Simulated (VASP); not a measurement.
# GaP (F-43m) in VASP: relaxation of cell and atoms with PBE

Aim: the relaxation of cell and atoms of GaP with PBE.

Program: VASP 6.6.1. These are calculated values, not measurements. Logs are shortened: lines on timing, memory, paths and dates and some standing lists are left out, and cuts for length are marked.

### Step 1. The cell of the first run

The structure is cubic, space group F-43m (No. 216). The conventional cell has a = 5.506 Å, b = 5.506 Å, c = 5.506 Å, α = 90.00°, β = 90.00°, γ = 90.00°. Within 3.1 Å of Ga (site symmetry -43m) lie 4 P at 2.38 Å. Within 3.1 Å of P (site symmetry -43m) lie 4 Ga at 2.38 Å.

### Step 2. Relaxation of cell and atoms, PBE, non-collinear spin, zero start, spin-orbit coupling

File INCAR:

```
SYSTEM = GaP
  PREC = Accurate
  ENCUT = 500
  EDIFF = 1E-7
  ISMEAR = 0
  SIGMA = 0.02
  LREAL = .False.
  LASPH = .True.
  NELM = 200
  ALGO = Normal
  ISIF = 3
  LWAVE = .False.
  LCHARG = .False.
  MAGMOM = 0 0 0 0 0 0
  LORBIT = 11
  LSORBIT = .True.
  GGA_COMPAT = .False.
  LORBMOM = .True.
  GGA = PE
  IBRION = 2
  NSW = 50
  EDIFFG = -0.003
  NELMIN = 4
```

File KPOINTS:

```
regular mesh
0
Gamma
  8 8 8
  0 0 0
```

File POSCAR:

```
GaP
1.0
    0.0000000000      2.7529801883      2.7529801883
    2.7529801883      0.0000000000      2.7529801883
    2.7529801883      2.7529801883      0.0000000000
Ga P
1 1
Direct
    0.0000000000      0.0000000000      0.0000000000
    0.2500000000      0.2500000000      0.2500000000
```

Potentials or basis: VASP PAW PBE potentials, release 64 (Ga_d, P).

On the command line:

```sh
> cat potpaw_PBE.64/Ga_d/POTCAR potpaw_PBE.64/P/POTCAR > POTCAR
> mpirun -np 1 vasp_ncl > vasp.out
```

OUTCAR:

```text
SYSTEM = GaP
   PREC = Accurate
   ENCUT = 500
   EDIFF = 1E-7
   ISMEAR = 0
   LREAL = .False.
   LASPH = .True.
   NELM = 200
   ISIF = 3
   LORBIT = 11
   LSORBIT = .True.
   GGA = PE
   IBRION = 2
   NSW = 50
   EDIFFG = -0.003
   NELMIN = 4

 ion  position               nearest neighbor table
   1  0.000  0.000  0.000-   2 2.38   2 2.38   2 2.38   2 2.38
   2  0.250  0.250  0.250-   1 2.38   1 2.38   1 2.38   1 2.38

  LATTYP: Found a face centered cubic cell.
 ALAT       =     5.5059603766

  Lattice vectors:

 A1 = (   0.0000000000,   2.7529801883,   2.7529801883)
 A2 = (   2.7529801883,   0.0000000000,   2.7529801883)
 A3 = (   2.7529801883,   2.7529801883,   0.0000000000)

Analysis of symmetry for initial positions (statically):
=====================================================================
 Subroutine PRICEL returns:
 Original cell was already a primitive cell.

 Routine SETGRP: Setting up the symmetry group for a
 face centered cubic supercell.

 Subroutine GETGRP returns: Found 24 space group operations
 (whereof 24 operations were pure point group operations)
 out of a pool of 48 trial point group operations.

The static configuration has the point symmetry T_d .

Analysis of symmetry for dynamics (positions and initial velocities):
=====================================================================
 Subroutine PRICEL returns:
 Original cell was already a primitive cell.

 Routine SETGRP: Setting up the symmetry group for a
 face centered cubic supercell.

 Subroutine GETGRP returns: Found 24 space group operations
 (whereof 24 operations were pure point group operations)
 out of a pool of 48 trial point group operations.

The dynamic configuration has the point symmetry T_d .

Analysis of structural, dynamic, and magnetic symmetry:
=====================================================================
 Subroutine PRICEL returns:
 Original cell was already a primitive cell.

 Routine SETGRP: Setting up the symmetry group for a
 face centered cubic supercell.

 Subroutine GETGRP returns: Found 24 space group operations
 (whereof 24 operations were pure point group operations)
 out of a pool of 48 trial point group operations.

The overall configuration has the point symmetry T_d .

[... 876 lines left out ...]
      0.00000      0.00000      0.00000         0.000000      0.000000      0.000000
      1.37649      1.37649      1.37649        -0.000000     -0.000000     -0.000000
 -----------------------------------------------------------------------------------
    total drift:                                0.000001      0.000001      0.000001

  FREE ENERGIE OF THE ION-ELECTRON SYSTEM (eV)
  ---------------------------------------------------
  free  energy   TOTEN  =        -9.1316375059 eV

  energy  without entropy=       -9.1316375059  energy(sigma->0) =       -9.13163751

 reached required accuracy - stopping structural energy minimisation

 orbital moment (x)

 # of ion     p       d       tot
 ----------------------------------------
  1         0.000  -0.000  -0.000
  2         0.000   0.000   0.000
 ----------------------------------------
            0.000  -0.000   0.000

 orbital moment (y)

 # of ion     p       d       tot
 ----------------------------------------
  1         0.000   0.000   0.000
  2         0.000   0.000   0.000
 ----------------------------------------
            0.000   0.000   0.000

 orbital moment (z)

 # of ion     p       d       tot
 ----------------------------------------
  1         0.000  -0.000  -0.000
  2         0.000   0.000   0.000
 ----------------------------------------
            0.000  -0.000  -0.000

 Spin-Orbit-Coupling matrix elements

 Ion:    1  E_soc:     -0.0115037
 l=   1
     0.0000000    -0.0010698    -0.0010698
    -0.0010698     0.0000000    -0.0010698
    -0.0010698    -0.0010698     0.0000000
 l=   2
     0.0000000    -0.0001724     0.0000000    -0.0001724    -0.0006751
    -0.0001724     0.0000000    -0.0005063    -0.0001724    -0.0001688
     0.0000000    -0.0005063     0.0000000    -0.0005063     0.0000000
    -0.0001724    -0.0001724    -0.0005063     0.0000000    -0.0001688
    -0.0006751    -0.0001688     0.0000000    -0.0001688     0.0000000
 l=   3
     0.0000000     0.0000000     0.0000000     0.0000000     0.0000000     0.0000000     0.0000000
     0.0000000     0.0000000     0.0000000     0.0000000     0.0000000     0.0000000     0.0000000
     0.0000000     0.0000000     0.0000000     0.0000000     0.0000000     0.0000000     0.0000000
     0.0000000     0.0000000     0.0000000     0.0000000     0.0000000     0.0000000     0.0000000
     0.0000000     0.0000000     0.0000000     0.0000000     0.0000000     0.0000000     0.0000000
     0.0000000     0.0000000     0.0000000     0.0000000     0.0000000     0.0000000     0.0000000
     0.0000000     0.0000000     0.0000000     0.0000000     0.0000000     0.0000000     0.0000000

 Ion:    2  E_soc:     -0.0008987
 l=   1
     0.0000000    -0.0001498    -0.0001498
    -0.0001498     0.0000000    -0.0001498
    -0.0001498    -0.0001498     0.0000000
 l=   2
     0.0000000     0.0000000     0.0000000     0.0000000     0.0000000
     0.0000000     0.0000000     0.0000000     0.0000000     0.0000000
     0.0000000     0.0000000     0.0000000     0.0000000     0.0000000
     0.0000000     0.0000000     0.0000000     0.0000000     0.0000000
     0.0000000     0.0000000     0.0000000     0.0000000     0.0000000
 l=   3
     0.0000000     0.0000000     0.0000000     0.0000000     0.0000000     0.0000000     0.0000000
     0.0000000     0.0000000     0.0000000     0.0000000     0.0000000     0.0000000     0.0000000
     0.0000000     0.0000000     0.0000000     0.0000000     0.0000000     0.0000000     0.0000000
     0.0000000     0.0000000     0.0000000     0.0000000     0.0000000     0.0000000     0.0000000
     0.0000000     0.0000000     0.0000000     0.0000000     0.0000000     0.0000000     0.0000000
     0.0000000     0.0000000     0.0000000     0.0000000     0.0000000     0.0000000     0.0000000
     0.0000000     0.0000000     0.0000000     0.0000000     0.0000000     0.0000000     0.0000000

 total charge

# of ion       s       p       d       tot
------------------------------------------
    1        0.859   0.816  10.006  11.682
    2        1.023   1.506   0.000   2.528
--------------------------------------------------
tot          1.882   2.322  10.006  14.210

 magnetization (x)

# of ion       s       p       d       tot
------------------------------------------
    1        0.000  -0.000   0.000  -0.000
    2       -0.000  -0.000   0.000  -0.000
--------------------------------------------------
tot         -0.000  -0.000   0.000  -0.000

 magnetization (y)

# of ion       s       p       d       tot
------------------------------------------
    1        0.000  -0.000   0.000  -0.000
    2        0.000  -0.000   0.000  -0.000
--------------------------------------------------
tot          0.000  -0.000   0.000  -0.000

 magnetization (z)

# of ion       s       p       d       tot
------------------------------------------
    1       -0.000  -0.000   0.000  -0.000
    2        0.000  -0.000   0.000   0.000
--------------------------------------------------
tot          0.000  -0.000   0.000  -0.000
```

OSZICAR:

```text
N       E                     dE             d eps       ncg     rms          rms(c)
DAV:   1     0.117809183277E+03    0.11781E+03   -0.84506E+03  2328   0.195E+03
DAV:   2     0.454345004311E+01   -0.11327E+03   -0.10875E+03  2396   0.428E+02
DAV:   3    -0.894259071653E+01   -0.13486E+02   -0.13283E+02  2818   0.120E+02
DAV:   4    -0.937889604243E+01   -0.43631E+00   -0.43487E+00  2586   0.221E+01
DAV:   5    -0.939156195949E+01   -0.12666E-01   -0.12655E-01  3058   0.347E+00    0.413E+00
DAV:   6    -0.915240391561E+01    0.23916E+00   -0.40543E-01  3144   0.125E+01    0.251E+00
DAV:   7    -0.913082432271E+01    0.21580E-01   -0.16906E-01  2626   0.296E+00    0.117E+00
DAV:   8    -0.913174778317E+01   -0.92346E-03   -0.27652E-02  2708   0.304E+00    0.239E-01
DAV:   9    -0.913140669821E+01    0.34108E-03   -0.33838E-03  2928   0.135E+00    0.135E-01
DAV:  10    -0.913153085387E+01   -0.12416E-03   -0.57732E-04  3282   0.305E-01    0.346E-02
DAV:  11    -0.913162484760E+01   -0.93994E-04   -0.18994E-04  2526   0.205E-01    0.139E-02
DAV:  12    -0.913163683486E+01   -0.11987E-04   -0.40383E-05  2436   0.821E-02    0.700E-03
DAV:  13    -0.913163743016E+01   -0.59530E-06   -0.31544E-06  2844   0.208E-02    0.205E-03
DAV:  14    -0.913163750593E+01   -0.75767E-07   -0.80139E-07  2742   0.170E-02
   1 F= -.91316375E+01 E0= -.91316375E+01  d E =-.913164E+01  mag=    -0.0000     0.0000    -0.0000
```

Wall time 2.1 min (1 thread of Oxide Virtual Turin-like, shared host); peak memory 0.25 GiB.

Results:

```yaml
Free_energy: -9.1316 eV
Pressure_after_relaxing: 0.0 GPa
Net_moment: 0.00 μB per cell
Valence_electrons_inside_the_program's_atomic_spheres: Ga 11.68; P 2.53
```

Final structure:
```yaml
crystal:
  lattice:
    - [0.00000, 2.75298, 2.75298]
    - [2.75298, 0.00000, 2.75298]
    - [2.75298, 2.75298, 0.00000]
  atoms:
    - { symbol: Ga, position: [0.00000, 0.00000, 0.00000] }
    - { symbol: P, position: [0.25000, 0.25000, 0.25000] }
```

Moments on the atoms (μB; x, y, z):
```
Ga  0.00 0.00 0.00
P   0.00 0.00 0.00
```

Caveat: the relaxation stopped at its first step, so nothing moved.
